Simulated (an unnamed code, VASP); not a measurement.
CdSiN2 in VASP and in the unnamed code

```
Cd N Si
1.0
     2.96360    0.00000    0.00000
     0.00000    2.96360    0.00000
     0.00000    0.00000    5.11023
Cd N Si
1 2 1
Cartesian
  0.0000 0.0000 0.0000
  0.0000 1.4818 1.6249
  1.4818 0.0000 3.4853
  1.4818 1.4818 2.5551
```

Change from the starting cell: biaxial_xy strain -2.3%.

Alike in both runs: task single point; functional r2SCAN; k mesh 8 × 8 × 6; no spin polarisation.

|  | VASP | unnamed code |
| --- | --- | --- |
| version | VASP 6.6.1 | unnamed code |
| potentials or method | VASP PAW PBE potentials, release 64 (Cd_sv_GW, N, Si) | plane waves, PAW |
| plane-wave cutoff (eV) | 770 | 500 |
| occupations | gaussian, width 0.01 eV | fixed |
| valence electrons in the cell | 34 | 34 |

|  | VASP | unnamed code | unnamed code less VASP |
| --- | --- | --- | --- |
| gap on the k mesh at the Fermi level (eV) | 1.73 | 1.70 | -0.023 |
| pressure (GPa) | 9.7 | 9.8 | +0.13 |
| rms of the force components (eV/Å) | 0.005 | 0.000 | -0.0051 |

VASP's potentials were made for PBE, not for r2SCAN.

How long it took:

|  | VASP | unnamed code |
| --- | --- | --- |
| wall time | not given | 7.6 s |
| run on | 1 core | 4 threads |
| processor | Intel Xeon Platinum 8259CL (Skylake/Cascade Lake) | not recorded |
| launch command | `mpirun -np 1 vasp_std > vasp.out` | `dft run input.yaml --threads 4 --pin off --max-ram 3686MiB --backend cpu --events-out ev --progress --plain --runs-dir out` |

Each time is that of a single run on a shared host, so it is rough. A time includes anything else that the run computed. The unnamed code was a development build. These times show the scale of the cost.
